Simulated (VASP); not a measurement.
# ZrH2 (P1) in VASP: single point with PBEsol

Aim: the single point of ZrH2 with PBEsol.

All numbers are computed with VASP 6.6.1; they aren't measurements. Logs are shortened: lines on timing, memory, paths and dates and some standing lists are left out, and cuts for length are marked.

**1. The cell of the first run**

The typed cell holds 3 atoms: a = 3.407 Å, b = 3.407 Å, c = 3.407 Å, α = 60.00°, β = 60.00°, γ = 60.00°.

**2. Single point, PBEsol (atoms moved at random)**

Contents of INCAR:

```
SYSTEM = ZrH2
  PREC = Accurate
  ENCUT = 520
  EDIFF = 1E-7
  ISMEAR = -1
  SIGMA = 0.05
  LREAL = .FALSE.
  LASPH = .TRUE.
  NELM = 100
  ALGO = Normal
  ISIF = 2
  LWAVE = .FALSE.
  LCHARG = .FALSE.
  GGA = PS
  NBANDS = 14
```

Contents of KPOINTS:

```
regular mesh
0
G
  10 10 10
  0 0 0
```

Contents of POSCAR:

```
ZrH2
1.0
    0.0000000000      2.4092250000      2.4092250000
    2.4092250000      0.0000000000      2.4092250000
    2.4092250000      2.4092250000      0.0000000000
Zr H
1 2
Direct
    0.0090770000     -0.0109420000     -0.0061940000
    0.2495050000      0.2550630000      0.2503180000
    0.7577470000      0.7495650000      0.7326900000
```

Potentials or basis: VASP PAW PBE potentials, release 64 (Zr_sv, H).

Run with:

```sh
cat potpaw_PBE.64/Zr_sv/POTCAR potpaw_PBE.64/H/POTCAR > POTCAR
mpirun -np 1 vasp_std > vasp.out
```

OUTCAR:

```text
SYSTEM = ZrH2
   PREC = Accurate
   ENCUT = 520
   EDIFF = 1E-7
   ISMEAR = -1
   LREAL = .FALSE.
   LASPH = .TRUE.
   NELM = 100
   ISIF = 2
   GGA = PS

 ion  position               nearest neighbor table
   1  0.009  0.989  0.994-   2 2.04   3 2.06   2 2.07   3 2.08   3 2.09   2 2.11   3 2.12   2 2.12

   2  0.250  0.255  0.250-   1 2.04   1 2.07   1 2.11   1 2.12
   3  0.758  0.750  0.733-   1 2.06   1 2.08   1 2.09   1 2.12

  LATTYP: Found a face centered cubic cell.
 ALAT       =     4.8184500000

  Lattice vectors:

 A1 = (   0.0000000000,   2.4092250000,   2.4092250000)
 A2 = (   2.4092250000,   0.0000000000,   2.4092250000)
 A3 = (   2.4092250000,   2.4092250000,   0.0000000000)

Analysis of symmetry for initial positions (statically):
=====================================================================
 Subroutine PRICEL returns:
 Original cell was already a primitive cell.

 Routine SETGRP: Setting up the symmetry group for a
 face centered cubic supercell.

 Subroutine GETGRP returns: Found  1 space group operations
 (whereof  1 operations were pure point group operations)
 out of a pool of 48 trial point group operations.

The static configuration has the point symmetry C_1 .

Analysis of symmetry for dynamics (positions and initial velocities):
=====================================================================
 Subroutine PRICEL returns:
 Original cell was already a primitive cell.

 Routine SETGRP: Setting up the symmetry group for a
 face centered cubic supercell.

 Subroutine GETGRP returns: Found  1 space group operations
 (whereof  1 operations were pure point group operations)
 out of a pool of 48 trial point group operations.

The dynamic configuration has the point symmetry C_1 .

 Subroutine INISYM returns: Found  1 space group operations
 (whereof  1 operations are pure point group operations),
 and found     1 'primitive' translations

----------------------------------------------------------------------------------------

                                     Primitive cell

  volume of cell :      27.9680

  direct lattice vectors                    reciprocal lattice vectors
     0.000000000  2.409225000  2.409225000    -0.207535618  0.207535618  0.207535618
     2.409225000  0.000000000  2.409225000     0.207535618 -0.207535618  0.207535618
     2.409225000  2.409225000  0.000000000     0.207535618  0.207535618 -0.207535618

  length of vectors
     3.407158670  3.407158670  3.407158670     0.359462235  0.359462235  0.359462235

  position of ions in fractional coordinates (direct lattice)
     0.009077000  0.989058000  0.993806000
     0.249505000  0.255063000  0.250318000
     0.757747000  0.749565000  0.732690000

  ion indices of the primitive-cell ions
   primitive index   ion index
                 1           1
                 2           2
                 3           3

----------------------------------------------------------------------------------------

 KPOINTS: regular mesh

Automatic generation of k-mesh.
 Grid dimensions read from file:
 generate k-points for:   10   10   10

 Generating k-lattice:

  Cartesian coordinates                     Fractional coordinates (reciprocal lattice)
    -0.020753562  0.020753562  0.020753562     0.100000000  0.000000000  0.000000000
     0.020753562 -0.020753562  0.020753562     0.000000000  0.100000000  0.000000000
     0.020753562  0.020753562 -0.020753562     0.000000000  0.000000000  0.100000000

  Length of vectors
     0.035946224  0.035946224  0.035946224

  Shift w.r.t. Gamma in fractional coordinates (k-lattice)
     0.000000000  0.000000000  0.000000000

 Subroutine IBZKPT returns following result:
 ===========================================

 Found    504 irreducible k-points:

 Following reciprocal coordinates:
            Coordinates               Weight
  0.000000  0.000000  0.000000      1.000000
  0.100000  0.000000  0.000000      2.000000
  0.000000  0.100000  0.000000      2.000000
  0.000000  0.000000  0.100000      2.000000
  0.100000  0.100000  0.100000      2.000000
  0.200000  0.000000  0.000000      2.000000
[... 16 lines left out ...]
  0.000000  0.100000  0.100000      2.000000
  0.100000  0.000000  0.100000      2.000000
 [... further k-points ...]
   k-points           NKPTS =    504   k-points in BZ     NKDIM =    504   number of bands    NBANDS=     14
   number of dos      NEDOS =    301   number of ions     NIONS =      3
   total plane-waves  NPLWV =  21952
   dimension x,y,z NGX =    28 NGY =   28 NGZ =   28
   dimension x,y,z NGXF=    56 NGYF=   56 NGZF=   56
   ions per type =               1   2
   NGX,Y,Z   is equivalent  to a cutoff of  13.66, 13.66, 13.66 a.u.
   NGXF,Y,Z  is equivalent  to a cutoff of  27.32, 27.32, 27.32 a.u.
 SYSTEM =  ZrH2
   PREC   = accura    normal or accurate (medium, high low for compatibility)
   ISTART =      0    job   : 0-new  1-cont  2-samecut
   ICHARG =      2    charge: 1-file 2-atom 10-const
   ISPIN  =      1    spin polarized calculation?
   LNONCOLLINEAR =      F non collinear calculations
   LSORBIT =      F    spin-orbit coupling
   LASPH  =      T    aspherical Exc in radial PAW
   ENCUT  =  520.0 eV  38.22 Ry    6.18 a.u.   6.34  6.34  6.34*2*pi/ulx,y,z
   NELM   =    100;   NELMIN=  2; NELMDL= -5     # of ELM steps
   EDIFF  = 0.1E-06   stopping-criterion for ELM
   LREAL  =      F    real-space projection
   EDIFFG = 0.1E-05   stopping-criterion for IOM
   NSW    =      0    number of steps for IOM
   IBRION =     -1    ionic relax: 0-MD 1-quasi-New 2-CG
   NFREE  =      0    steps in history (QN), initial steepest desc. (CG)
   ISIF   =      2    stress and relaxation
   ISYM   =      2    0-nonsym 1-usesym 2-fastsym
   POTIM  = 0.5000    time-step for ionic-motion
   TEBEG  =    0.0;   TEEND  =   0.0 temperature during run
   PSTRESS=    0.0 pullay stress
   NELECT =      14.0000    total number of electrons
   NUPDOWN=      -1.0000    fix difference up-down
   EMIN   =  10.00;   EMAX   =-10.00  energy-range for DOS
   EFERMI =   0.00;   METHOD = LEGACY
   ISMEAR =    -1;   SIGMA  =   0.05  broadening in eV -4-tet -1-fermi 0-gaus
   EFERMI_NEDOS =   21; number of points for ismear=-14 and -15
   IALGO  =     38    algorithm
   IMIX   =      4    mixing-type and parameters
     AMIX     =   0.40;   BMIX     =  1.00
     AMIX_MAG =   1.60;   BMIX_MAG =  1.00
  volume/ion in A,a.u.               =       9.32        62.91
  Fermi-wavevector in a.u.,A,eV,Ry     =   1.299861  2.456381 22.988919  1.689638
  Thomas-Fermi vector in A             =   2.431097
   LORBIT       =      0    0 simple, 1 ext, 2 COOP (PROOUT), +10 PAW based schemes
   GGA     = PS    functional components
   LHFCALC =     F    Hartree Fock is set to
   AEXX    =    0.0000 exact exchange contribution
   IVDW    =     0    specifies the selected vdW correction
   LEPSILON=     F    determine dielectric tensor
   LRPA    =     F    only Hartree local field effects (RPA)
 non-spin polarized calculation
  energy-cutoff  :      520.00
  volume of cell :       27.97
 maximum number of plane-waves:       764
 NGX is ok and might be reduce to    28
   NGX = 13   NGY = 13   NGZ = 13

 number of electron      14.0000000 magnetization

 Free energy of the ion-electron system (eV)
  ---------------------------------------------------
  ext. energy  EPLUGINS =         0.00000000
  ---------------------------------------------------
  free energy    TOTEN  =       -17.56399907 eV

  energy without entropy =      -17.55024357  energy(sigma->0) =      -17.55712132

 E-fermi :   8.2597     XC(G=0): -11.2684

 val. band max:        8.2596183770   @ k =   0.5000   0.5000   0.4000
 cond. band min:       8.2620538215   @ k =   0.1000   0.0000  -0.1000
 fundamental gap:      0.0024354445
 Fermi energy:         8.2597325841

 k-point     1 :       0.0000    0.0000    0.0000
  band No.  band energies     occupation
      1     -40.9012      2.00000
      2     -18.6877      2.00000
      3     -18.6874      2.00000
      4     -18.6866      2.00000
      5      -1.3233      2.00000
      6       6.9372      2.00000
      7       7.9167      1.99791
      8       7.9443      1.99637
      9       8.0102      1.98650
     10      10.5093      0.00000
     11      10.5101      0.00000
     12      19.1216      0.00000
     13      20.4256      0.00000
     14      20.4864      0.00000

 k-point     2 :       0.1000    0.0000    0.0000
  band No.  band energies     occupation
      1     -40.8940      2.00000
      2     -18.7533      2.00000
      3     -18.6954      2.00000
      4     -18.6945      2.00000
      5      -1.0806      2.00000
      6       5.6838      2.00000
      7       8.0417      1.97480
      8       8.0544      1.96758
      9       9.5735      0.00000
     10      10.3937      0.00000
     11      10.3945      0.00000
     12      17.6958      0.00000
     13      20.9599      0.00000
     14      21.0407      0.00000

 k-point     3 :       0.0000    0.1000    0.0000
  band No.  band energies     occupation
      1     -40.8940      2.00000
      2     -18.7536      2.00000
      3     -18.6955      2.00000
      4     -18.6947      2.00000
      5      -1.0763      2.00000
      6       5.6614      2.00000
      7       8.0472      1.97190
      8       8.0689      1.95698
      9       9.5881      0.00000
     10      10.3911      0.00000
     11      10.3931      0.00000
     12      17.6983      0.00000
     13      20.9480      0.00000
     14      21.0298      0.00000
[... 324 lines left out ...]
 k-point    23 :       0.0000    0.1000    0.1000
  band No.  band energies     occupation
      1     -40.8916      2.00000
      2     -18.7545      2.00000
      3     -18.7086      2.00000
      4     -18.7076      2.00000
      5      -0.9934      2.00000
      6       5.4043      2.00000
      7       8.1232      1.87770
      8       8.1528      1.78939
      9       9.8932      0.00000
     10      10.0237      0.00000
     11      10.6331      0.00000
     12      17.7625      0.00000
     13      20.6766      0.00000
     14      20.7689      0.00000

 k-point    24 :       0.1000    0.0000    0.1000
  band No.  band energies     occupation
      1     -40.8916      2.00000
      2     -18.7544      2.00000
      3     -18.7084      2.00000
      4     -18.7079      2.00000
      5      -0.9931      2.00000
      6       5.4070      2.00000
      7       8.1298      1.86153
      8       8.1391      1.83561
      9       9.9027      0.00000
     10      10.0186      0.00000
     11      10.6326      0.00000
     12      17.7626      0.00000
     13      20.7007      0.00000
     14      20.7456      0.00000

 [... further k-points ...]

------------------------ aborting loop because EDIFF is reached ----------------------------------------

  FORCE on cell =-STRESS in cart. coord.  units (eV):
  Direction    XX          YY          ZZ          XY          YZ          ZX
  --------------------------------------------------------------------------------------
  -------------------------------------------------------------------------------------
  Total       -0.7802887     -0.7798412     -0.7799317      0.0173807     -0.2130248     -0.0661653
  in kB      -44.6996208    -44.6739829    -44.6791664      0.9956689    -12.2033395     -3.7903431
  external PRESSURE =     -44.6842567 kB  Pullay stress =       0.0000000 kB

 VOLUME and BASIS-vectors are now :
 -----------------------------------------------------------------------------
  energy-cutoff  :      520.00
  volume of cell :       27.97
      direct lattice vectors                 reciprocal lattice vectors
     0.000000000  2.409225000  2.409225000    -0.207535618  0.207535618  0.207535618
     2.409225000  0.000000000  2.409225000     0.207535618 -0.207535618  0.207535618
     2.409225000  2.409225000  0.000000000     0.207535618  0.207535618 -0.207535618

 POSITION                                       TOTAL-FORCE (eV/Angst)
 -----------------------------------------------------------------------------------
      4.77717      2.41617      2.40473         0.198859     -0.159313      0.154656
      1.21758      1.20419      1.21562        -0.248131      0.027054     -0.061930
      3.57109      3.59080      3.63145         0.049272      0.132259     -0.092726
 -----------------------------------------------------------------------------------
    total drift:                                0.000001      0.000010     -0.000020

  FREE ENERGIE OF THE ION-ELECTRON SYSTEM (eV)
  ---------------------------------------------------
  free  energy   TOTEN  =       -17.5639990718 eV

  energy  without entropy=      -17.5502435667  energy(sigma->0) =      -17.55712132
```

Wall time 86 s (1 thread of Intel Xeon 6975P-C (Granite Rapids), shared host); peak memory 0.31 GiB.

Results:

```yaml
Free_energy: -17.5640 eV
Pressure: -4.5 GPa
Largest_force: 0.298 eV/Å
Band_gap_on_the_k_mesh: zero (bands 7 and 8 overlap by 0.76 eV)
```

Forces on the atoms (eV/Å):
```
Zr   0.199 -0.159  0.155
H   -0.248  0.027 -0.062
H    0.049  0.132 -0.093
```

Stress tensor (GPa, compression positive):
```
-4.47  0.10 -0.38
 0.10 -4.47 -1.22
-0.38 -1.22 -4.47
```

Caveat: the cell differs from its parent crystal (atoms moved at random); the cell stands under tension; the PAW data sets were made with another functional, which shifts forces and pressure a little.
